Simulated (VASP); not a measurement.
# RbB2Ru (P4/mmm) in VASP: relaxation of cell and atoms with PBE

Aim: the relaxation of cell and atoms of RbB2Ru with PBE.

All numbers are computed with VASP 6.6.1; they aren't measurements. Logs are shortened: lines on timing, memory, paths and dates and some standing lists are left out, and cuts for length are marked.

### Step 1. The cell of the first run

It takes space group P4/mmm (No. 123, tetragonal). The conventional cell has a = 3.776 Å, b = 3.776 Å, c = 5.082 Å, α = 90.00°, β = 90.00°, γ = 90.00°. Within 3.4 Å of Rb (site symmetry 4/mmm) lie 6 B at 2.54 to 2.67 Å. B (site symmetry 4/mmm) has 2 Ru at 2.54 Å and 4 Rb at 2.67 Å within 3.4 Å. B (site symmetry 4/mmm) has 2 Rb at 2.54 Å and 4 Ru at 2.67 Å within 3.4 Å. Ru (site symmetry 4/mmm) has 6 B at 2.54 to 2.67 Å within 3.4 Å.

The cell was generated, and may not be a known phase.

### Step 2. Relaxation of cell and atoms, PBE

Input file INCAR:

```
ALGO = Normal ; EDIFF = 1E-7
EDIFFG = -0.04 ; ENCUT = 500
GGA = PE ; GGA_COMPAT = False
IBRION = 2 ; ISIF = 3
ISMEAR = 0 ; LASPH = True
LCHARG = False ; LREAL = False
LWAVE = False ; NELM = 120
NELMIN = 4 ; NSW = 90
PREC = Accurate ; SIGMA = 0.1
```

Input file KPOINTS:

```
k-points
0
Gamma
  4 4 4
```

Input file POSCAR:

```
RbB2Ru
1.0
    3.7755262800      0.0000000000      0.0000000000
    0.0000000000      3.7755262800      0.0000000000
    0.0000000000      0.0000000000      5.0816420900
Rb B Ru
1 2 1
Direct
    0.5000000000      0.5000000000      0.5000000000
    0.0000000000      0.0000000000      0.5000000000
    0.5000000000      0.5000000000      0.0000000000
    0.0000000000      0.0000000000      0.0000000000
```

Potentials or basis: VASP PAW PBE potentials, release 64 (Rb_sv, B, Ru_pv).

On the command line:

```
> cat potpaw_PBE.64/Rb_sv/POTCAR potpaw_PBE.64/B/POTCAR potpaw_PBE.64/Ru_pv/POTCAR > POTCAR
> mpirun -np 1 vasp_std > vasp.out
```

OUTCAR:

```text
EDIFF = 1E-7
   EDIFFG = -0.04
   ENCUT = 500
   GGA = PE
   IBRION = 2
   ISIF = 3
   ISMEAR = 0
   LASPH = True
   LREAL = False
   NELM = 120
   NELMIN = 4
   NSW = 90
   PREC = Accurate

 ion  position               nearest neighbor table
   1  0.500  0.500  0.500-   3 2.54   3 2.54   2 2.67   2 2.67   2 2.67   2 2.67   4 3.69   4 3.69
                             4 3.69   4 3.69   4 3.69   4 3.69   4 3.69   4 3.69
   2  0.000  0.000  0.500-   4 2.54   4 2.54   1 2.67   1 2.67   1 2.67   1 2.67
   3  0.500  0.500  0.000-   1 2.54   1 2.54   4 2.67   4 2.67   4 2.67   4 2.67
   4  0.000  0.000  0.000-   2 2.54   2 2.54   3 2.67   3 2.67   3 2.67   3 2.67   1 3.69   1 3.69
                             1 3.69   1 3.69   1 3.69   1 3.69   1 3.69   1 3.69

  LATTYP: Found a simple tetragonal cell.
 ALAT       =     3.7755262800
 C/A-ratio  =     1.3459427145

  Lattice vectors:

 A1 = (   3.7755262800,   0.0000000000,   0.0000000000)
 A2 = (   0.0000000000,   3.7755262800,   0.0000000000)
 A3 = (   0.0000000000,   0.0000000000,   5.0816420900)

Analysis of symmetry for initial positions (statically):
=====================================================================
 Subroutine PRICEL returns:
 Original cell was already a primitive cell.

 Routine SETGRP: Setting up the symmetry group for a
 simple tetragonal supercell.

 Subroutine GETGRP returns: Found 16 space group operations
 (whereof 16 operations were pure point group operations)
 out of a pool of 16 trial point group operations.

The static configuration has the point symmetry D_4h.

Analysis of symmetry for dynamics (positions and initial velocities):
=====================================================================
 Subroutine PRICEL returns:
 Original cell was already a primitive cell.

 Routine SETGRP: Setting up the symmetry group for a
 simple tetragonal supercell.

 Subroutine GETGRP returns: Found 16 space group operations
 (whereof 16 operations were pure point group operations)
 out of a pool of 16 trial point group operations.

The dynamic configuration has the point symmetry D_4h.

 Subroutine INISYM returns: Found 16 space group operations
 (whereof 16 operations are pure point group operations),
 and found     1 'primitive' translations

----------------------------------------------------------------------------------------

                                     Primitive cell

  volume of cell :      72.4368

  direct lattice vectors                    reciprocal lattice vectors
     3.775526280  0.000000000  0.000000000     0.264863737  0.000000000  0.000000000
     0.000000000  3.775526280  0.000000000     0.000000000  0.264863737  0.000000000
     0.000000000  0.000000000  5.081642090     0.000000000  0.000000000  0.196786783

  length of vectors
     3.775526280  3.775526280  5.081642090     0.264863737  0.264863737  0.196786783

  position of ions in fractional coordinates (direct lattice)
     0.500000000  0.500000000  0.500000000
     0.000000000  0.000000000  0.500000000
     0.500000000  0.500000000  0.000000000
     0.000000000  0.000000000  0.000000000

  ion indices of the primitive-cell ions
   primitive index   ion index
                 1           1
                 2           2
                 3           3
                 4           4

----------------------------------------------------------------------------------------

 KPOINTS: k-points

Automatic generation of k-mesh.
 Grid dimensions read from file:
 generate k-points for:    4    4    4

 Generating k-lattice:

  Cartesian coordinates                     Fractional coordinates (reciprocal lattice)
     0.066215934  0.000000000  0.000000000     0.250000000  0.000000000  0.000000000
     0.000000000  0.066215934  0.000000000     0.000000000  0.250000000  0.000000000
     0.000000000  0.000000000  0.049196696     0.000000000  0.000000000  0.250000000

  Length of vectors
     0.066215934  0.066215934  0.049196696

  Shift w.r.t. Gamma in fractional coordinates (k-lattice)
     0.000000000  0.000000000  0.000000000

 Subroutine IBZKPT returns following result:
 ===========================================

 Found     18 irreducible k-points:

 Following reciprocal coordinates:
            Coordinates               Weight
  0.000000  0.000000  0.000000      1.000000
  0.250000  0.000000  0.000000      4.000000
  0.500000  0.000000  0.000000      2.000000
  0.250000  0.250000  0.000000      4.000000
  0.500000  0.250000  0.000000      4.000000
  0.500000  0.500000  0.000000      1.000000
[... 10 lines left out ...]
  0.500000  0.250000  0.500000      4.000000
  0.500000  0.500000  0.500000      1.000000
   k-points           NKPTS =     18   k-points in BZ     NKDIM =     18   number of bands    NBANDS=     18
   number of dos      NEDOS =    301   number of ions     NIONS =      4
   total plane-waves  NPLWV =  31360
   dimension x,y,z NGX =    28 NGY =   28 NGZ =   40
   dimension x,y,z NGXF=    56 NGYF=   56 NGZF=   80
   ions per type =               1   2   1
   NGX,Y,Z   is equivalent  to a cutoff of  12.33, 12.33, 13.09 a.u.
   NGXF,Y,Z  is equivalent  to a cutoff of  24.66, 24.66, 26.17 a.u.
 SYSTEM =  unknown system
   PREC   = accura    normal or accurate (medium, high low for compatibility)
   ISTART =      0    job   : 0-new  1-cont  2-samecut
   ICHARG =      2    charge: 1-file 2-atom 10-const
   ISPIN  =      1    spin polarized calculation?
   LNONCOLLINEAR =      F non collinear calculations
   LSORBIT =      F    spin-orbit coupling
   LASPH  =      T    aspherical Exc in radial PAW
   ENCUT  =  500.0 eV  36.75 Ry    6.06 a.u.   6.88  6.88  9.27*2*pi/ulx,y,z
   NELM   =    120;   NELMIN=  4; NELMDL= -5     # of ELM steps
   EDIFF  = 0.1E-06   stopping-criterion for ELM
   LREAL  =      F    real-space projection
   EDIFFG = -.4E-01   stopping-criterion for IOM
   NSW    =     90    number of steps for IOM
   IBRION =      2    ionic relax: 0-MD 1-quasi-New 2-CG
   NFREE  =      1    steps in history (QN), initial steepest desc. (CG)
   ISIF   =      3    stress and relaxation
   ISYM   =      2    0-nonsym 1-usesym 2-fastsym
   POTIM  = 0.5000    time-step for ionic-motion
   TEBEG  =    0.0;   TEEND  =   0.0 temperature during run
   PSTRESS=    0.0 pullay stress
   NELECT =      29.0000    total number of electrons
   NUPDOWN=      -1.0000    fix difference up-down
   EMIN   =  10.00;   EMAX   =-10.00  energy-range for DOS
   EFERMI =   0.00;   METHOD = LEGACY
   ISMEAR =     0;   SIGMA  =   0.10  broadening in eV -4-tet -1-fermi 0-gaus
   EFERMI_NEDOS =   21; number of points for ismear=-14 and -15
   IALGO  =     38    algorithm
   IMIX   =      4    mixing-type and parameters
     AMIX     =   0.40;   BMIX     =  1.00
     AMIX_MAG =   1.60;   BMIX_MAG =  1.00
  volume/ion in A,a.u.               =      18.11       122.21
  Fermi-wavevector in a.u.,A,eV,Ry     =   1.206575  2.280097 19.807691  1.455824
  Thomas-Fermi vector in A             =   2.342239
   LORBIT       =      0    0 simple, 1 ext, 2 COOP (PROOUT), +10 PAW based schemes
   GGA     = PE    functional components
   LHFCALC =     F    Hartree Fock is set to
   AEXX    =    0.0000 exact exchange contribution
   IVDW    =     0    specifies the selected vdW correction
   LEPSILON=     F    determine dielectric tensor
   LRPA    =     F    only Hartree local field effects (RPA)
 conjugate gradient relaxation of ions
 non-spin polarized calculation
 Gauss-broadening in eV      SIGMA  =   0.10
  energy-cutoff  :      500.00
  volume of cell :       72.44
 maximum number of plane-waves:      1851
 NGX is ok and might be reduce to    28

--------------------------------------- Ionic step        1  -------------------------------------------

 number of electron      29.0000004 magnetization

 Free energy of the ion-electron system (eV)
  ---------------------------------------------------
  ext. energy  EPLUGINS =         0.00000000
  ---------------------------------------------------
  free energy    TOTEN  =       -15.31250331 eV

  energy without entropy =      -15.27894889  energy(sigma->0) =      -15.29572610

------------------------ aborting loop because EDIFF is reached ----------------------------------------

  FORCE on cell =-STRESS in cart. coord.  units (eV):
  Direction    XX          YY          ZZ          XY          YZ          ZX
  --------------------------------------------------------------------------------------
  -------------------------------------------------------------------------------------
  Total       -4.7360666     -4.7360666     -5.1376658      0.0000000      0.0000000     -0.0000000
  in kB     -104.7536855   -104.7536855   -113.6363741      0.0000000      0.0000000     -0.0000000
  external PRESSURE =    -107.7145817 kB  Pullay stress =       0.0000000 kB

 VOLUME and BASIS-vectors are now :
 -----------------------------------------------------------------------------
  energy-cutoff  :      500.00
  volume of cell :       72.44
      direct lattice vectors                 reciprocal lattice vectors
     3.775526280  0.000000000  0.000000000     0.264863737  0.000000000  0.000000000
     0.000000000  3.775526280  0.000000000     0.000000000  0.264863737  0.000000000
     0.000000000  0.000000000  5.081642090     0.000000000  0.000000000  0.196786783
[... 267 lines left out ...]
 POSITION                                       TOTAL-FORCE (eV/Angst)
 -----------------------------------------------------------------------------------
      1.71910      1.71910      2.46729         0.000000     -0.000000      0.000000
     -0.00000      0.00000      2.46729         0.000000     -0.000000      0.000000
      1.71910      1.71910     -0.00000         0.000000     -0.000000      0.000000
      3.43821      0.00000      4.93457        -0.000000      0.000000      0.000000
 -----------------------------------------------------------------------------------
    total drift:                                0.000000      0.000000      0.000000

  FREE ENERGIE OF THE ION-ELECTRON SYSTEM (eV)
  ---------------------------------------------------
  free  energy   TOTEN  =       -15.9150229892 eV

  energy  without entropy=      -15.8941552828  energy(sigma->0) =      -15.90458914

--------------------------------------- Ionic step        9  -------------------------------------------

 number of electron      29.0000000 magnetization

 Free energy of the ion-electron system (eV)
  ---------------------------------------------------
  ext. energy  EPLUGINS =         0.00000000
  ---------------------------------------------------
  free energy    TOTEN  =       -15.91548853 eV

  energy without entropy =      -15.89482269  energy(sigma->0) =      -15.90515561

 E-fermi :   5.3973     XC(G=0): -11.2682

 val. band max:        5.3869839451   @ k =   0.5000   0.2500   0.0000
 cond. band min:       5.4496732922   @ k =   0.5000   0.0000   0.0000
 fundamental gap:      0.0626893471
 Fermi energy:         5.3972509736

 k-point     1 :       0.0000    0.0000    0.0000
  band No.  band energies     occupation
      1     -37.1770      2.00000
      2     -37.1770      2.00000
      3     -36.8502      2.00000
      4     -21.6783      2.00000
      5      -6.4370      2.00000
      6      -5.5680      2.00000
[... 10 lines left out ...]
     17       6.9635      0.00000
     18       8.6995      0.00000
[... 377 lines left out ...]
 POSITION                                       TOTAL-FORCE (eV/Angst)
 -----------------------------------------------------------------------------------
      1.71686      1.71686      2.46083        -0.000000      0.000000      0.000000
     -0.00000      0.00000      2.46083         0.000000     -0.000000      0.000000
      1.71686      1.71686     -0.00000         0.000000     -0.000000      0.000000
      0.00000      0.00000     -0.00000        -0.000000      0.000000      0.000000
 -----------------------------------------------------------------------------------
    total drift:                               -0.000000      0.000000     -0.000000

  FREE ENERGIE OF THE ION-ELECTRON SYSTEM (eV)
  ---------------------------------------------------
  free  energy   TOTEN  =       -15.9154885294 eV

  energy  without entropy=      -15.8948226942  energy(sigma->0) =      -15.90515561

 reached required accuracy - stopping structural energy minimisation
```

Run time: 2.4 min. Hardware: 1 thread of Intel Xeon (Emerald Rapids), shared host; peak memory 0.2 GiB.

Results:

| Property | Result |
| --- | --- |
| Free energy | -15.9155 eV |
| Relaxed volume | 14.51 Å³/atom |
| Relaxed cell | a = 3.434 Å, b = 3.434 Å, c = 4.922 Å, α = 90.00°, β = 90.00°, γ = 90.00° |
| Space group after relaxing (to 0.1 Å) | P4/mmm (No. 123) |
| Energy gained by relaxing | 150.7 meV/atom |
| Ionic steps | 9 |
| Pressure after relaxing | 0.0 GPa |
| Band gap on the k mesh | zero (an odd number of electrons rules out a gap without spin polarisation) |

Step by step:
```csv
step,energy change (eV),largest force (eV/Å),pressure (GPa),volume (Å³)
1,0.0000,0.0000,-10.77,72.44
2,-0.5356,0.0000,-1.84,60.41
3,-0.5431,0.0000,-0.29,59.19
4,-0.5431,0.0000,0.05,58.95
5,-0.5844,0.0000,0.38,58.16
6,-0.5996,0.0000,1.32,57.13
7,-0.6001,0.0000,1.15,57.28
8,-0.6025,0.0000,-0.48,58.33
9,-0.6030,0.0000,-0.03,58.03
```

Final structure:
```
CELL_PARAMETERS angstrom
3.43372 0.00000 0.00000
0.00000 3.43372 0.00000
0.00000 0.00000 4.92166
ATOMIC_POSITIONS crystal
Rb 0.50000 0.50000 0.50000
B 0.00000 0.00000 0.50000
B 0.50000 0.50000 0.00000
Ru 0.00000 0.00000 0.00000
```

Caveat: the k points lie up to 0.46 Å⁻¹ apart in the final cell, too coarse for converged energies and pressures of a metal; the volume moved by over 15 % at a fixed basis, so the end points are rough; an odd number of electrons without spin polarisation forces a metal; a magnetic or distorted state may lie lower.

The gap in the log of VASP goes by the Fermi energy; the results here count the filled bands.